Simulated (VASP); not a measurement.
Ti:

```
Ti
1.0
     4.60000    0.00000    0.00000
    -2.30000    3.98372    0.00000
     0.00000    0.00000    2.82000
Ti
3
Direct
  0.00000 0.00000 0.00000
  0.33333 0.66667 0.50000
  0.66667 0.33333 0.50000
```

This isn't the form of Ti at room conditions, which is hcp.

```yaml
Program: VASP 6.6.1
Task: relaxation of cell and atoms
Functional: PBEsol
Potentials_or_basis: VASP PAW PBE potentials, release 64 (Ti_sv)
Cutoff: 600 eV
k_mesh: 7 × 7 × 10
Occupations: fermi-dirac, width 0.05 eV
Spin: no spin polarisation
```

At the start: pressure -5.1 GPa; volume 17.23 Å³/atom.

Task: How do energy, volume and symmetry change on relaxing?

Result: Over 9 steps the energy falls by 14.1 meV/atom and the volume is 16.44 Å³/atom (-4.6 %); space group P6/mmm (No. 191, to 0.1 Å) before and after.

The path:
```tsv
step	energy change (eV)	largest force (eV/Å)	pressure (GPa)	volume (Å³)
1	0.0000	0.0000	-5.12	51.68
2	-0.0213	0.0000	4.22	47.66
3	-0.0415	0.0000	0.07	49.26
4	-0.0415	0.0000	0.18	49.21
5	-0.0422	0.0000	0.13	49.23
6	-0.0422	0.0000	0.12	49.24
7	-0.0422	0.0000	0.11	49.24
8	-0.0422	0.0000	0.11	49.24
9	-0.0422	0.0000	-0.03	49.31
```

Final structure:
```
Ti
1.0
     4.51108    0.00000    0.00000
    -2.25554    3.90671    0.00000
     0.00000    0.00000    2.79787
Ti
3
Direct
  0.00000 0.00000 0.00000
  0.33333 0.66667 0.50000
  0.66667 0.33333 0.50000
```

Caveat: the PAW data sets were made with another functional, which shifts forces and pressure a little.

Cost: the PBEsol cell relaxation behind this (3 atoms in its input) took 5.9 min of wall time on one MPI rank of Intel Xeon Platinum 8559C (Emerald Rapids). The command was `mpirun -np 1 vasp_std > vasp.out`. The host was shared with other jobs, which can slow a run.
